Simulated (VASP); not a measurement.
# CoSi2 (Imm2) in VASP: single point with PBEsol

Aim: the single point of CoSi2 with PBEsol.

Everything below comes from runs of VASP 6.6.1. Logs are shortened: lines on timing, memory, paths and dates and some standing lists are left out, and cuts for length are marked.

**1. The cell of the first run**

The typed cell holds 3 atoms: a = 3.757 Å, b = 3.757 Å, c = 3.757 Å, α = 60.00°, β = 60.00°, γ = 60.00°.

**2. Single point, PBEsol**

INCAR reads:

```
SYSTEM = CoSi2
ALGO     = Normal         ! electronic algorithm
EDIFF    = 1E-6           ! SCF threshold, eV
ENCUT    = 520            ! plane-wave cutoff, eV
GGA      = PS             ! functional
ISIF     = 2              ! what is computed and relaxed
ISMEAR   = 0              ! smearing method
LASPH    = .TRUE.         ! aspherical terms in the spheres
LCHARG   = .FALSE.        ! write CHGCAR
LREAL    = .FALSE.        ! projectors in reciprocal space
LWAVE    = .FALSE.        ! write WAVECAR
NBANDS   = 16             ! bands
NELM     = 100            ! most SCF steps
PREC     = Accurate       ! precision mode
SIGMA    = 0.15           ! smearing width, eV
```

KPOINTS reads:

```
k-points
0
G
  12 12 12
  0 0 0
```

POSCAR reads:

```
CoSi2
1.0
    0.0000000000      2.6562539721      2.6562539721
    2.6562539721      0.0000000000      2.6562539721
    2.6562539721      2.6562539721      0.0000000000
Co Si
1 2
Direct
   -0.0001398227      0.0001426904      0.0000096984
    0.2502007864      0.2500405244      0.2498739415
    0.7499390363      0.7498167852      0.7501163602
```

Potentials or basis: VASP PAW PBE potentials, release 64 (Co, Si).

Command:

```bash
$ cat potpaw_PBE.64/Co/POTCAR potpaw_PBE.64/Si/POTCAR > POTCAR
$ mpirun -np 1 vasp_std > vasp.out
```

OUTCAR:

```text
SYSTEM = CoSi2
   EDIFF = 1E-6
   ENCUT = 520
   GGA = PS
   ISIF = 2
   ISMEAR = 0
   LASPH = .TRUE.
   LREAL = .FALSE.
   NELM = 100
   PREC = Accurate

 ion  position               nearest neighbor table
   1  1.000  0.000  0.000-   2 2.30   3 2.30   3 2.30   2 2.30   2 2.30   3 2.30   2 2.30   3 2.30

   2  0.250  0.250  0.250-   1 2.30   1 2.30   1 2.30   1 2.30   3 2.65   3 2.66   3 2.66   3 2.66
                             3 2.66   3 2.66
   3  0.750  0.750  0.750-   1 2.30   1 2.30   1 2.30   1 2.30   2 2.65   2 2.66   2 2.66   2 2.66
                             2 2.66   2 2.66

  LATTYP: Found a face centered cubic cell.
 ALAT       =     5.3125079442

  Lattice vectors:

 A1 = (   0.0000000000,   2.6562539721,   2.6562539721)
 A2 = (   2.6562539721,   0.0000000000,   2.6562539721)
 A3 = (   2.6562539721,   2.6562539721,   0.0000000000)

Analysis of symmetry for initial positions (statically):
=====================================================================
 Subroutine PRICEL returns:
 Original cell was already a primitive cell.

 Routine SETGRP: Setting up the symmetry group for a
 face centered cubic supercell.

 Subroutine GETGRP returns: Found  1 space group operations
 (whereof  1 operations were pure point group operations)
 out of a pool of 48 trial point group operations.

The static configuration has the point symmetry C_1 .

Analysis of symmetry for dynamics (positions and initial velocities):
=====================================================================
 Subroutine PRICEL returns:
 Original cell was already a primitive cell.

 Routine SETGRP: Setting up the symmetry group for a
 face centered cubic supercell.

 Subroutine GETGRP returns: Found  1 space group operations
 (whereof  1 operations were pure point group operations)
 out of a pool of 48 trial point group operations.

The dynamic configuration has the point symmetry C_1 .

 Subroutine INISYM returns: Found  1 space group operations
 (whereof  1 operations are pure point group operations),
 and found     1 'primitive' translations

----------------------------------------------------------------------------------------

                                     Primitive cell

  volume of cell :      37.4834

  direct lattice vectors                    reciprocal lattice vectors
     0.000000000  2.656253972  2.656253972    -0.188235013  0.188235013  0.188235013
     2.656253972  0.000000000  2.656253972     0.188235013 -0.188235013  0.188235013
     2.656253972  2.656253972  0.000000000     0.188235013  0.188235013 -0.188235013

  length of vectors
     3.756510392  3.756510392  3.756510392     0.326032606  0.326032606  0.326032606

  position of ions in fractional coordinates (direct lattice)
     0.999860177  0.000142690  0.000009698
     0.250200786  0.250040524  0.249873941
     0.749939036  0.749816785  0.750116360

  ion indices of the primitive-cell ions
   primitive index   ion index
                 1           1
                 2           2
                 3           3

----------------------------------------------------------------------------------------

 KPOINTS: k-points

Automatic generation of k-mesh.
 Grid dimensions read from file:
 generate k-points for:   12   12   12

 Generating k-lattice:

  Cartesian coordinates                     Fractional coordinates (reciprocal lattice)
    -0.015686251  0.015686251  0.015686251     0.083333333  0.000000000  0.000000000
     0.015686251 -0.015686251  0.015686251     0.000000000  0.083333333  0.000000000
     0.015686251  0.015686251 -0.015686251     0.000000000  0.000000000  0.083333333

  Length of vectors
     0.027169384  0.027169384  0.027169384

  Shift w.r.t. Gamma in fractional coordinates (k-lattice)
     0.000000000  0.000000000  0.000000000

 Subroutine IBZKPT returns following result:
 ===========================================

 Found    868 irreducible k-points:

 Following reciprocal coordinates:
            Coordinates               Weight
  0.000000  0.000000  0.000000      1.000000
  0.083333  0.000000  0.000000      2.000000
  0.000000  0.083333  0.000000      2.000000
  0.000000  0.000000  0.083333      2.000000
  0.083333  0.083333  0.083333      2.000000
  0.166667  0.000000  0.000000      2.000000
[... 16 lines left out ...]
  0.000000  0.500000  0.000000      1.000000
  0.000000  0.000000  0.500000      1.000000
 [... further k-points ...]
   k-points           NKPTS =    868   k-points in BZ     NKDIM =    868   number of bands    NBANDS=     16
   number of dos      NEDOS =    301   number of ions     NIONS =      3
   total plane-waves  NPLWV =  21952
   dimension x,y,z NGX =    28 NGY =   28 NGZ =   28
   dimension x,y,z NGXF=    56 NGYF=   56 NGZF=   56
   ions per type =               1   2
   NGX,Y,Z   is equivalent  to a cutoff of  12.39, 12.39, 12.39 a.u.
   NGXF,Y,Z  is equivalent  to a cutoff of  24.78, 24.78, 24.78 a.u.
 SYSTEM =  CoSi2
   PREC   = accura    normal or accurate (medium, high low for compatibility)
   ISTART =      0    job   : 0-new  1-cont  2-samecut
   ICHARG =      2    charge: 1-file 2-atom 10-const
   ISPIN  =      1    spin polarized calculation?
   LNONCOLLINEAR =      F non collinear calculations
   LSORBIT =      F    spin-orbit coupling
   LASPH  =      T    aspherical Exc in radial PAW
   ENCUT  =  520.0 eV  38.22 Ry    6.18 a.u.   6.98  6.98  6.98*2*pi/ulx,y,z
   NELM   =    100;   NELMIN=  2; NELMDL= -5     # of ELM steps
   EDIFF  = 0.1E-05   stopping-criterion for ELM
   LREAL  =      F    real-space projection
   EDIFFG = 0.1E-04   stopping-criterion for IOM
   NSW    =      0    number of steps for IOM
   IBRION =     -1    ionic relax: 0-MD 1-quasi-New 2-CG
   NFREE  =      0    steps in history (QN), initial steepest desc. (CG)
   ISIF   =      2    stress and relaxation
   ISYM   =      2    0-nonsym 1-usesym 2-fastsym
   POTIM  = 0.5000    time-step for ionic-motion
   TEBEG  =    0.0;   TEEND  =   0.0 temperature during run
   PSTRESS=    0.0 pullay stress
   NELECT =      17.0000    total number of electrons
   NUPDOWN=      -1.0000    fix difference up-down
   EMIN   =  10.00;   EMAX   =-10.00  energy-range for DOS
   EFERMI =   0.00;   METHOD = LEGACY
   ISMEAR =     0;   SIGMA  =   0.15  broadening in eV -4-tet -1-fermi 0-gaus
   EFERMI_NEDOS =   21; number of points for ismear=-14 and -15
   IALGO  =     38    algorithm
   IMIX   =      4    mixing-type and parameters
     AMIX     =   0.40;   BMIX     =  1.00
     AMIX_MAG =   1.60;   BMIX_MAG =  1.00
  volume/ion in A,a.u.               =      12.49        84.32
  Fermi-wavevector in a.u.,A,eV,Ry     =   1.257800  2.376897 21.525240  1.582060
  Thomas-Fermi vector in A             =   2.391441
   LORBIT       =      0    0 simple, 1 ext, 2 COOP (PROOUT), +10 PAW based schemes
   GGA     = PS    functional components
   LHFCALC =     F    Hartree Fock is set to
   AEXX    =    0.0000 exact exchange contribution
   IVDW    =     0    specifies the selected vdW correction
   LEPSILON=     F    determine dielectric tensor
   LRPA    =     F    only Hartree local field effects (RPA)
 non-spin polarized calculation
 Gauss-broadening in eV      SIGMA  =   0.15
  energy-cutoff  :      520.00
  volume of cell :       37.48
 maximum number of plane-waves:      1036
   NGX = 13   NGY = 13   NGZ = 13

 number of electron      17.0000005 magnetization

 Free energy of the ion-electron system (eV)
  ---------------------------------------------------
  ext. energy  EPLUGINS =         0.00000000
  ---------------------------------------------------
  free energy    TOTEN  =       -20.98807731 eV

  energy without entropy =      -20.97783600  energy(sigma->0) =      -20.98295666

 E-fermi :  10.3109     XC(G=0): -11.9679

 val. band max:       10.3013507350   @ k =  -0.2500   0.1667  -0.1667
 cond. band min:      10.3394926916   @ k =   0.0833   0.4167   0.0000
 fundamental gap:      0.0381419565
 Fermi energy:        10.3108723371

 k-point     1 :       0.0000    0.0000    0.0000
  band No.  band energies     occupation
      1      -2.9806      2.00000
      2       6.1359      2.00000
      3       6.1367      2.00000
      4       6.1375      2.00000
      5       8.3410      2.00000
      6       8.3410      2.00000
[... 8 lines left out ...]
     15      16.0932      0.00000
     16      16.0961      0.00000

 k-point     2 :       0.0833    0.0000    0.0000
  band No.  band energies     occupation
      1      -2.8730      2.00000
      2       5.8847      2.00000
      3       6.1749      2.00000
      4       6.1758      2.00000
      5       8.3080      2.00000
      6       8.3080      2.00000
[... 8 lines left out ...]
     15      15.7361      0.00000
     16      15.8944      0.00000

 k-point     3 :       0.0000    0.0833    0.0000
  band No.  band energies     occupation
      1      -2.8730      2.00000
      2       5.8848      2.00000
      3       6.1749      2.00000
      4       6.1758      2.00000
      5       8.3080      2.00000
      6       8.3080      2.00000
[... 8 lines left out ...]
     15      15.7365      0.00000
     16      15.8942      0.00000

 k-point     4 :       0.0000    0.0000    0.0833
  band No.  band energies     occupation
      1      -2.8730      2.00000
      2       5.8856      2.00000
      3       6.1743      2.00000
      4       6.1752      2.00000
      5       8.3081      2.00000
      6       8.3082      2.00000
[... 8 lines left out ...]
     15      15.7389      0.00000
     16      15.8910      0.00000

 k-point     5 :       0.0833    0.0833    0.0833
  band No.  band energies     occupation
      1      -2.8730      2.00000
      2       5.8856      2.00000
      3       6.1743      2.00000
      4       6.1752      2.00000
      5       8.3081      2.00000
      6       8.3082      2.00000
[... 8 lines left out ...]
     15      15.7389      0.00000
     16      15.8910      0.00000

 k-point     6 :       0.1667    0.0000    0.0000
  band No.  band energies     occupation
      1      -2.5522      2.00000
      2       5.2053      2.00000
      3       6.2803      2.00000
      4       6.2809      2.00000
      5       8.2358      2.00000
      6       8.2360      2.00000
[... 8 lines left out ...]
     15      15.9289      0.00000
     16      16.7485      0.00000
[... 267 lines left out ...]
 k-point    21 :       0.4167    0.4167    0.4167
  band No.  band energies     occupation
      1      -0.4132      2.00000
      2       1.8867      2.00000
      3       6.6074      2.00000
      4       6.6093      2.00000
      5       8.2239      2.00000
      6       8.4732      2.00000
[... 8 lines left out ...]
     15      19.8337      0.00000
     16      20.5462      0.00000

 k-point    22 :       0.5000    0.0000    0.0000
  band No.  band energies     occupation
      1       0.4039      2.00000
      2       0.9598      2.00000
      3       6.6284      2.00000
      4       6.6304      2.00000
      5       8.0788      2.00000
      6       8.6276      2.00000
[... 8 lines left out ...]
     15      20.7999      0.00000
     16      21.5615      0.00000

 k-point    23 :       0.0000    0.5000    0.0000
  band No.  band energies     occupation
      1       0.4036      2.00000
      2       0.9601      2.00000
      3       6.6281      2.00000
      4       6.6303      2.00000
      5       8.0791      2.00000
      6       8.6276      2.00000
[... 8 lines left out ...]
     15      20.7997      0.00000
     16      21.5620      0.00000

 k-point    24 :       0.0000    0.0000    0.5000
  band No.  band energies     occupation
      1       0.3998      2.00000
      2       0.9638      2.00000
      3       6.6257      2.00000
      4       6.6278      2.00000
      5       8.0825      2.00000
      6       8.6284      2.00000
[... 8 lines left out ...]
     15      20.7961      0.00000
     16      21.5678      0.00000

 [... further k-points ...]

------------------------ aborting loop because EDIFF is reached ----------------------------------------

  FORCE on cell =-STRESS in cart. coord.  units (eV):
  Direction    XX          YY          ZZ          XY          YZ          ZX
  --------------------------------------------------------------------------------------
  -------------------------------------------------------------------------------------
  Total        0.0044354      0.0044350      0.0044603     -0.0121564      0.0004787     -0.0004739
  in kB        0.1895842      0.1895671      0.1906478     -0.5196108      0.0204596     -0.0202566
  external PRESSURE =       0.1899330 kB  Pullay stress =       0.0000000 kB

 VOLUME and BASIS-vectors are now :
 -----------------------------------------------------------------------------
  energy-cutoff  :      520.00
  volume of cell :       37.48
      direct lattice vectors                 reciprocal lattice vectors
     0.000000000  2.656253972  2.656253972    -0.188235013  0.188235013  0.188235013
     2.656253972  0.000000000  2.656253972     0.188235013 -0.188235013  0.188235013
     2.656253972  2.656253972  0.000000000     0.188235013  0.188235013 -0.188235013

 POSITION                                       TOTAL-FORCE (eV/Angst)
 -----------------------------------------------------------------------------------
      0.00040      2.65591      2.65626        -0.007692      0.006573     -0.000144
      1.32790      1.32833      1.32877         0.004150     -0.003601     -0.007828
      3.98420      3.98453      3.98373         0.003542     -0.002973      0.007972
 -----------------------------------------------------------------------------------
    total drift:                               -0.000017      0.000015     -0.000001

  FREE ENERGIE OF THE ION-ELECTRON SYSTEM (eV)
  ---------------------------------------------------
  free  energy   TOTEN  =       -20.9880773097 eV

  energy  without entropy=      -20.9778360040  energy(sigma->0) =      -20.98295666
```

Wall time 3.6 min (1 thread of Intel Xeon 6975P-C (Granite Rapids), shared host); peak memory 0.58 GiB.

What came out:

```yaml
Free_energy: -20.9881 eV
Pressure: 0.0 GPa
Largest_force: 0.010 eV/Å
Band_gap_on_the_k_mesh: zero (an odd number of electrons rules out a gap without spin polarisation)
```

Forces on the atoms (eV/Å):
```
Co  -0.008  0.007  0.000
Si   0.004 -0.004 -0.008
Si   0.004 -0.003  0.008
```

Caveat: the PAW data sets were made with another functional, which shifts forces and pressure a little; the run has no spin polarisation.
